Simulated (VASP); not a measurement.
A run of VASP 6.6.1 is set up as follows.

The input POSCAR:

```
WS2
1.0
    3.1537892862      0.0000000000      0.0000000000
   -1.5768946431      2.7312616401      0.0000000000
    0.0000000000      0.0000000000     12.1432901544
W S
2 4
Direct
    0.3333333333      0.6666666667      0.2500000000
    0.6666666667      0.3333333333      0.7500000000
    0.3333333333      0.6666666667      0.6203061671
    0.6666666667      0.3333333333      0.1203061671
    0.3333333333      0.6666666667      0.8796938329
    0.6666666667      0.3333333333      0.3796938329
```

The input INCAR.step1:

```
SYSTEM = WS2
ALGO     = Normal         ! electronic algorithm
EDIFF    = 1E-4           ! SCF threshold, eV
ENCUT    = 520            ! plane-wave cutoff, eV
GGA      = PE             ! functional
ISMEAR   = 0              ! smearing method
LASPH    = .TRUE.         ! aspherical terms in the spheres
LCHARG   = .FALSE.        ! write CHGCAR
LREAL    = .FALSE.        ! projectors in reciprocal space
LWAVE    = .TRUE.         ! write WAVECAR
NBANDS   = 35             ! bands
NELM     = 80             ! most SCF steps
PREC     = Accurate       ! precision mode
SIGMA    = 0.02           ! smearing width, eV
```

File INCAR.step2:

```
SYSTEM = WS2
ALGO     = Normal         ! electronic algorithm
EDIFF    = 1E-7           ! SCF threshold, eV
ENCUT    = 520            ! plane-wave cutoff, eV
ISIF     = 2              ! what is computed and relaxed
ISMEAR   = 0              ! smearing method
ISTART   = 1            
LASPH    = .TRUE.         ! aspherical terms in the spheres
LCHARG   = .FALSE.        ! write CHGCAR
LMIXTAU  = .TRUE.       
LREAL    = .FALSE.        ! projectors in reciprocal space
LWAVE    = .FALSE.        ! write WAVECAR
METAGGA  = R2SCAN         ! meta-GGA
NBANDS   = 35             ! bands
NELM     = 80             ! most SCF steps
PREC     = Accurate       ! precision mode
SIGMA    = 0.02           ! smearing width, eV
```

File KPOINTS:

```
k-points
0
G
  12 12 4
  0 0 0
```

Potentials or basis: VASP PAW PBE potentials, release 64 (W_sv, S).

The run is started by

```bash
$ cat potpaw_PBE.64/W_sv/POTCAR potpaw_PBE.64/S/POTCAR > POTCAR
$ cp INCAR.step1 INCAR
$ mpirun -np 1 vasp_std > vasp.out
$ cp INCAR.step2 INCAR
$ mpirun -np 1 vasp_std > vasp.out
```

What does it give for the band gap on the k mesh?

1.01 eV (least direct gap 1.96 eV).

Estimate the pressure.

2.4 GPa.

Predict the largest force.

0.265 eV/Å.

Stress tensor (GPa, compression positive):
```
2.95 0.00 0.00
0.00 2.95 0.00
0.00 0.00 1.31
```

Caveat: the PAW data sets were made with another functional, which shifts forces and pressure a little; spin-orbit coupling is left out, which moves the levels of the heavy elements. A k mesh can miss the band edges.

Time and hardware: the r2SCAN single point behind this (6 atoms in its input) took 9.2 min (wall time) on one MPI rank of Intel Xeon Platinum 8488C (Sapphire Rapids). The host was shared, so the time is rough.
